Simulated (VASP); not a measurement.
# MgO (Fm-3m) in VASP: single point with HSE06

Aim: the single point of MgO with HSE06.

All numbers are computed with VASP 6.6.1; they aren't measurements. Logs are shortened: lines on timing, memory, paths and dates and some standing lists are left out, and cuts for length are marked.

## Step 1: The cell of the first run

The structure is cubic, space group Fm-3m (No. 225). Conventional cell: a = 4.254 Å, b = 4.254 Å, c = 4.254 Å, α = 90.00°, β = 90.00°, γ = 90.00°. Mg (site symmetry m-3m) has 6 O at 2.13 Å within 2.8 Å. Within 2.8 Å of O (site symmetry m-3m) lie 6 Mg at 2.13 Å.

## Step 2: Single point, HSE06

The input, POSCAR:

```
MgO
1.0
    0.0000000000      2.1271906151      2.1271906151
    2.1271906151      0.0000000000      2.1271906151
    2.1271906151      2.1271906151      0.0000000000
Mg O
1 1
Direct
    0.0000000000      0.0000000000      0.0000000000
    0.5000000000      0.5000000000      0.5000000000
```

The input, INCAR.step1:

```
SYSTEM = MgO
PREC = Accurate
ENCUT = 520
EDIFF = 1E-5
ISMEAR = -1
SIGMA = 0.01
LREAL = .False.
LASPH = .True.
NELM = 120
ALGO = Normal
ISIF = 2
LWAVE = .True.
LCHARG = .False.
NBANDS = 11
GGA = PE
GGA_COMPAT = .False.
```

The input, INCAR.step2:

```
SYSTEM = MgO
PREC = Accurate
ENCUT = 520
EDIFF = 1E-6
ISMEAR = -1
SIGMA = 0.01
LREAL = .False.
LASPH = .True.
NELM = 120
ALGO = Normal
ISIF = 2
LWAVE = .False.
LCHARG = .False.
GGA = PE
LHFCALC = .True.
HFSCREEN = 0.2079
PRECFOCK = Normal
NBANDS = 11
ISTART = 1
GGA_COMPAT = .False.
```

The input, KPOINTS:

```
regular mesh
0
Gamma
  7 7 7
  0 0 0
```

Potentials or basis: VASP PAW PBE potentials, release 64 (Mg, O).

Run with:

```console
$ cat potpaw_PBE.64/Mg/POTCAR potpaw_PBE.64/O/POTCAR > POTCAR
$ cp INCAR.step1 INCAR
$ mpirun -np 1 vasp_std > vasp.out
$ cp INCAR.step2 INCAR
$ mpirun -np 1 vasp_std > vasp.out
```

OUTCAR:

```text
SYSTEM = MgO
   PREC = Accurate
   ENCUT = 520
   EDIFF = 1E-6
   ISMEAR = -1
   LREAL = .False.
   LASPH = .True.
   NELM = 120
   ISIF = 2
   GGA = PE
   LHFCALC = .True.
   HFSCREEN = 0.2079
   PRECFOCK = Normal
   ISTART = 1

 ion  position               nearest neighbor table
   1  0.000  0.000  0.000-   2 2.13   2 2.13   2 2.13   2 2.13   2 2.13   2 2.13
   2  0.500  0.500  0.500-   1 2.13   1 2.13   1 2.13   1 2.13   1 2.13   1 2.13

  LATTYP: Found a face centered cubic cell.
 ALAT       =     4.2543812302

  Lattice vectors:

 A1 = (   0.0000000000,   2.1271906151,   2.1271906151)
 A2 = (   2.1271906151,   0.0000000000,   2.1271906151)
 A3 = (   2.1271906151,   2.1271906151,   0.0000000000)

Analysis of symmetry for initial positions (statically):
=====================================================================
 Subroutine PRICEL returns:
 Original cell was already a primitive cell.

 Routine SETGRP: Setting up the symmetry group for a
 face centered cubic supercell.

 Subroutine GETGRP returns: Found 48 space group operations
 (whereof 48 operations were pure point group operations)
 out of a pool of 48 trial point group operations.

The static configuration has the point symmetry O_h .

Analysis of symmetry for dynamics (positions and initial velocities):
=====================================================================
 Subroutine PRICEL returns:
 Original cell was already a primitive cell.

 Routine SETGRP: Setting up the symmetry group for a
 face centered cubic supercell.

 Subroutine GETGRP returns: Found 48 space group operations
 (whereof 48 operations were pure point group operations)
 out of a pool of 48 trial point group operations.

The dynamic configuration has the point symmetry O_h .

 Subroutine INISYM returns: Found 48 space group operations
 (whereof 48 operations are pure point group operations),
 and found     1 'primitive' translations

----------------------------------------------------------------------------------------

                                     Primitive cell

  volume of cell :      19.2508

  direct lattice vectors                    reciprocal lattice vectors
     0.000000000  2.127190615  2.127190615    -0.235051808  0.235051808  0.235051808
     2.127190615  0.000000000  2.127190615     0.235051808 -0.235051808  0.235051808
     2.127190615  2.127190615  0.000000000     0.235051808  0.235051808 -0.235051808

  length of vectors
     3.008301818  3.008301818  3.008301818     0.407121674  0.407121674  0.407121674

  position of ions in fractional coordinates (direct lattice)
     0.000000000  0.000000000  0.000000000
     0.500000000  0.500000000  0.500000000

  ion indices of the primitive-cell ions
   primitive index   ion index
                 1           1
                 2           2

----------------------------------------------------------------------------------------

 KPOINTS: regular mesh

Automatic generation of k-mesh.
 Grid dimensions read from file:
 generate k-points for:    7    7    7

 Generating k-lattice:

  Cartesian coordinates                     Fractional coordinates (reciprocal lattice)
    -0.033578830  0.033578830  0.033578830     0.142857143  0.000000000  0.000000000
     0.033578830 -0.033578830  0.033578830     0.000000000  0.142857143  0.000000000
     0.033578830  0.033578830 -0.033578830     0.000000000  0.000000000  0.142857143

  Length of vectors
     0.058160239  0.058160239  0.058160239

  Shift w.r.t. Gamma in fractional coordinates (k-lattice)
     0.000000000  0.000000000  0.000000000

 Subroutine IBZKPT returns following result:
 ===========================================

 Found     20 irreducible k-points:

 Following reciprocal coordinates:
            Coordinates               Weight
  0.000000  0.000000  0.000000      1.000000
  0.142857  0.000000  0.000000      8.000000
  0.285714  0.000000  0.000000      8.000000
  0.428571  0.000000  0.000000      8.000000
  0.142857  0.142857  0.000000      6.000000
  0.285714  0.142857  0.000000     24.000000
[... 12 lines left out ...]
 -0.428571  0.428571  0.142857     24.000000
 -0.285714  0.428571  0.142857     24.000000
   k-points           NKPTS =     20   k-points in BZ     NKDIM =    343   number of bands    NBANDS=     11
   number of dos      NEDOS =    301   number of ions     NIONS =      2
   total plane-waves  NPLWV =  13824
   dimension x,y,z NGX =    24 NGY =   24 NGZ =   24
   dimension x,y,z NGXF=    48 NGYF=   48 NGZF=   48
   ions per type =               1   1
   NGX,Y,Z   is equivalent  to a cutoff of  13.26, 13.26, 13.26 a.u.
   NGXF,Y,Z  is equivalent  to a cutoff of  26.53, 26.53, 26.53 a.u.
 SYSTEM =  MgO
   PREC   = accura    normal or accurate (medium, high low for compatibility)
   ISTART =      1    job   : 0-new  1-cont  2-samecut
   ICHARG =      0    charge: 1-file 2-atom 10-const
   ISPIN  =      1    spin polarized calculation?
   LNONCOLLINEAR =      F non collinear calculations
   LSORBIT =      F    spin-orbit coupling
   LASPH  =      T    aspherical Exc in radial PAW
   ENCUT  =  520.0 eV  38.22 Ry    6.18 a.u.   5.59  5.59  5.59*2*pi/ulx,y,z
   NELM   =    120;   NELMIN=  2; NELMDL=  0     # of ELM steps
   EDIFF  = 0.1E-05   stopping-criterion for ELM
   LREAL  =      F    real-space projection
   EDIFFG = 0.1E-04   stopping-criterion for IOM
   NSW    =      0    number of steps for IOM
   IBRION =     -1    ionic relax: 0-MD 1-quasi-New 2-CG
   NFREE  =      0    steps in history (QN), initial steepest desc. (CG)
   ISIF   =      2    stress and relaxation
   ISYM   =      3    0-nonsym 1-usesym 2-fastsym
   POTIM  = 0.5000    time-step for ionic-motion
   TEBEG  =    0.0;   TEEND  =   0.0 temperature during run
   PSTRESS=    0.0 pullay stress
   NELECT =       8.0000    total number of electrons
   NUPDOWN=      -1.0000    fix difference up-down
   EMIN   =  10.00;   EMAX   =-10.00  energy-range for DOS
   EFERMI =   0.00;   METHOD = LEGACY
   ISMEAR =    -1;   SIGMA  =   0.01  broadening in eV -4-tet -1-fermi 0-gaus
   EFERMI_NEDOS =   21; number of points for ismear=-14 and -15
   IALGO  =     38    algorithm
   IMIX   =      1    mixing-type and parameters
     AMIX     =   0.40;   BMIX     =  1.00
     AMIX_MAG =   1.60;   BMIX_MAG =  1.00
  volume/ion in A,a.u.               =       9.63        64.96
  Fermi-wavevector in a.u.,A,eV,Ry     =   1.221673  2.308628 20.306500  1.492486
  Thomas-Fermi vector in A             =   2.356847
   LORBIT       =      0    0 simple, 1 ext, 2 COOP (PROOUT), +10 PAW based schemes
   GGA     = PE    functional components
   LHFCALC =     T    Hartree Fock is set to
   PRECFOCK=normal    Normal, Fast or Accurate (Low or Medium for compatibility)
   ENCUT4O =  -1.0   cutoff for four orbital integrals eV
   NKREDX  =     1    reduce k-point grid by
   NKREDY  =     1    reduce k-point grid by
   NKREDZ  =     1    reduce k-point grid by
   AEXX    =    0.2500 exact exchange contribution
   HFSCREEN=    0.2079 screening length (either q_TF or 0.3 A-1)
   HFSCREENC=   0.2079 screening length for correlation (either q_TF or 0.3 A-1)
   ENCUTFOCK=  -1.0 apply spherical cutoff to Coloumb kernel
   IVDW    =     0    specifies the selected vdW correction
   LEPSILON=     F    determine dielectric tensor
   LRPA    =     F    only Hartree local field effects (RPA)
 non-spin polarized calculation
  energy-cutoff  :      520.00
  volume of cell :       19.25
 maximum number of plane-waves:       531
  NGX = 18; NGY = 18; NGZ = 18

 number of electron       8.0000004 magnetization

 Free energy of the ion-electron system (eV)
  ---------------------------------------------------
  ext. energy  EPLUGINS =         0.00000000
  ---------------------------------------------------
  free energy    TOTEN  =       -14.19642004 eV

  energy without entropy =      -14.19642004  energy(sigma->0) =      -14.19642004

 E-fermi :   2.0324     XC(G=0):  -8.9865

 val. band max:        1.7324244804   @ k =   0.0000   0.0000   0.0000
 cond. band min:       7.8554447868   @ k =   0.0000   0.0000   0.0000
 fundamental gap:      6.1230203063
 Fermi energy:         2.0323764795

 k-point     1 :       0.0000    0.0000    0.0000
  band No.  band energies     occupation
      1     -16.9374      2.00000
      2       1.7324      2.00000
      3       1.7324      2.00000
      4       1.7324      2.00000
      5       7.8554      0.00000
      6      19.2920      0.00000
      7      19.2920      0.00000
      8      19.2920      0.00000
      9      23.1369      0.00000
     10      25.0394      0.00000
     11      25.0394      0.00000

 k-point     2 :       0.1429    0.0000    0.0000
  band No.  band energies     occupation
      1     -16.7269      2.00000
      2       0.5302      2.00000
      3       1.5958      2.00000
      4       1.5958      2.00000
      5       9.0141      0.00000
      6      17.3056      0.00000
      7      19.7456      0.00000
      8      19.7456      0.00000
      9      23.8639      0.00000
     10      23.8639      0.00000
     11      25.5634      0.00000

 k-point     3 :       0.2857    0.0000    0.0000
  band No.  band energies     occupation
      1     -16.2112      2.00000
      2      -1.4947      2.00000
      3       1.3047      2.00000
      4       1.3047      2.00000
      5      10.6502      0.00000
      6      15.9010      0.00000
      7      20.1113      0.00000
      8      20.1113      0.00000
      9      23.9085      0.00000
     10      23.9085      0.00000
     11      25.1560      0.00000

 k-point     4 :       0.4286    0.0000    0.0000
  band No.  band energies     occupation
      1     -15.7425      2.00000
      2      -2.8667      2.00000
      3       1.0853      2.00000
      4       1.0853      2.00000
      5      11.1686      0.00000
      6      16.1114      0.00000
      7      19.7834      0.00000
      8      19.7834      0.00000
      9      24.3907      0.00000
     10      25.7164      0.00000
     11      25.7164      0.00000

 k-point     5 :       0.1429    0.1429    0.0000
  band No.  band energies     occupation
      1     -16.6606      2.00000
      2       0.4527      2.00000
      3       1.4222      2.00000
      4       1.4222      2.00000
      5       9.4009      0.00000
      6      16.6792      0.00000
      7      19.9736      0.00000
      8      19.9736      0.00000
      9      21.7697      0.00000
     10      25.6684      0.00000
     11      27.0982      0.00000
[... 155 lines left out ...]
 k-point    17 :       0.4286    0.2857    0.1429
  band No.  band energies     occupation
      1     -15.8692      2.00000
      2      -1.7040      2.00000
      3       0.2287      2.00000
      4       0.9226      2.00000
      5      12.5089      0.00000
      6      14.6874      0.00000
      7      17.7857      0.00000
      8      20.9567      0.00000
      9      22.2310      0.00000
     10      26.3275      0.00000
     11      30.0792      0.00000

 k-point    18 :      -0.4286    0.2857    0.1429
  band No.  band energies     occupation
      1     -15.5332      2.00000
      2      -2.1732      2.00000
      3      -0.4292      2.00000
      4       0.6356      2.00000
      5      13.4113      0.00000
      6      15.3670      0.00000
      7      16.6596      0.00000
      8      20.4092      0.00000
      9      23.7942      0.00000
     10      25.7501      0.00000
     11      30.4740      0.00000

 k-point    19 :      -0.4286    0.4286    0.1429
  band No.  band energies     occupation
      1     -15.4369      2.00000
      2      -2.0980      2.00000
      3      -0.3177      2.00000
      4       0.1857      2.00000
      5      13.7892      0.00000
      6      14.2604      0.00000
      7      16.2489      0.00000
      8      20.6295      0.00000
      9      23.3088      0.00000
     10      28.2380      0.00000
     11      30.5672      0.00000

 k-point    20 :      -0.2857    0.4286    0.1429
  band No.  band energies     occupation
      1     -15.3817      2.00000
      2      -1.5338      2.00000
      3      -1.3154      2.00000
      4       0.2133      2.00000
      5      14.3877      0.00000
      6      15.5845      0.00000
      7      15.5880      0.00000
      8      19.6240      0.00000
      9      24.1512      0.00000
     10      26.3985      0.00000
     11      30.5038      0.00000

------------------------ aborting loop because EDIFF is reached ----------------------------------------

  FORCE on cell =-STRESS in cart. coord.  units (eV):
  Direction    XX          YY          ZZ          XY          YZ          ZX
  --------------------------------------------------------------------------------------
  -------------------------------------------------------------------------------------
  Total       -0.7420734     -0.7420734     -0.7420734      0.0000000      0.0000000      0.0000000
  in kB      -61.7601330    -61.7601330    -61.7601330      0.0000000      0.0000000      0.0000000
  external PRESSURE =     -61.7601330 kB  Pullay stress =       0.0000000 kB

 VOLUME and BASIS-vectors are now :
 -----------------------------------------------------------------------------
  energy-cutoff  :      520.00
  volume of cell :       19.25
      direct lattice vectors                 reciprocal lattice vectors
     0.000000000  2.127190615  2.127190615    -0.235051808  0.235051808  0.235051808
     2.127190615  0.000000000  2.127190615     0.235051808 -0.235051808  0.235051808
     2.127190615  2.127190615  0.000000000     0.235051808  0.235051808 -0.235051808

 POSITION                                       TOTAL-FORCE (eV/Angst)
 -----------------------------------------------------------------------------------
      0.00000      0.00000      0.00000        -0.000000     -0.000000     -0.000000
      2.12719      2.12719      2.12719         0.000000      0.000000      0.000000
 -----------------------------------------------------------------------------------
    total drift:                                0.000020     -0.000387      0.000276

  FREE ENERGIE OF THE ION-ELECTRON SYSTEM (eV)
  ---------------------------------------------------
  free  energy   TOTEN  =       -14.1964200378 eV

  energy  without entropy=      -14.1964200378  energy(sigma->0) =      -14.19642004
```

Run time: 15 min. Hardware: 1 thread of Intel Xeon 8481C, shared host; peak memory 0.26 GiB.

Results:

| Quantity | Value |
| --- | --- |
| Free energy | -14.1964 eV |
| Pressure | -6.2 GPa |
| Band gap on the k mesh | 6.12 eV |

Levels at points of the mesh, in eV from the valence-band top:
```csv
k point,band 2,band 3,band 4,band 5,band 6,band 7
"(0.00, 0.00, 0.00)",0.00,0.00,0.00,6.12,17.56,17.56
```

Caveat: the cell stands under tension; the PAW data sets were made with another functional, which shifts forces and pressure a little.
